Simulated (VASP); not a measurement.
The system is PbO.

```
CELL_PARAMETERS angstrom
3.49577 0.00000 0.00000
-1.74788 3.02742 0.00000
0.00000 0.00000 4.36948
ATOMIC_POSITIONS crystal
Pb 0.33333 0.66667 0.25000
Pb 0.66667 0.33333 0.75000
O 0.66667 0.33333 0.25000
O 0.33333 0.66667 0.75000
```

```yaml
Program: VASP 6.6.1
Task: relaxation of cell and atoms
Functional: PBE
Potentials_or_basis: VASP PAW PBE potentials, release 64 (Pb_d, O)
Cutoff: 600 eV
k_mesh: 12 × 12 × 6
Occupations: fermi-dirac, width 0.02 eV
Spin: no spin polarisation
```

At the start: pressure 160.3 GPa; volume 11.56 Å³/atom.

Where does the relaxation end?

Over 11 steps the energy falls by 2865.0 meV/atom and the volume is 20.80 Å³/atom (+79.9 %); space group P6_3/mmc (No. 194, to 0.1 Å) before and after.

The path:
| step | energy change (eV) | largest force (eV/Å) | pressure (GPa) | volume (Å³) |
| --- | --- | --- | --- | --- |
| 1 | 0.0000 | 0.0000 | 160.34 | 46.24 |
| 2 | 0.4290 | 0.0000 | -29.60 | 174.93 |
| 3 | -11.2771 | 0.0000 | -7.23 | 90.81 |
| 4 | -11.4244 | 0.0000 | -3.40 | 86.42 |
| 5 | -11.4596 | 0.0000 | 0.07 | 83.11 |
| 6 | -11.4573 | 0.0000 | -0.92 | 84.00 |
| 7 | -11.4590 | 0.0000 | 0.53 | 82.72 |
| 8 | -11.4597 | 0.0000 | 0.03 | 83.16 |
| 9 | -11.4597 | 0.0000 | 0.00 | 83.18 |
| 10 | -11.4598 | 0.0000 | -0.02 | 83.19 |
| 11 | -11.4598 | 0.0000 | -0.02 | 83.19 |

Final structure:
```
Pb O
1.0
     4.26382    0.00000    0.00000
    -2.13191    3.69258    0.00000
     0.00000    0.00000    5.28382
Pb O
2 2
Direct
  0.33333 0.66667 0.25000
  0.66667 0.33333 0.75000
  0.66667 0.33333 0.25000
  0.33333 0.66667 0.75000
```

Caveat: the volume moved by over 15 % at a fixed basis, so the end points are rough.

Time and hardware: the PBE cell relaxation behind this (4 atoms in its input) took 15 min (wall time) on one MPI rank of Intel Xeon Platinum 8375C (Ice Lake). The command was `mpirun -np 1 vasp_std > vasp.out`. The host was shared with other jobs, which can slow a run.
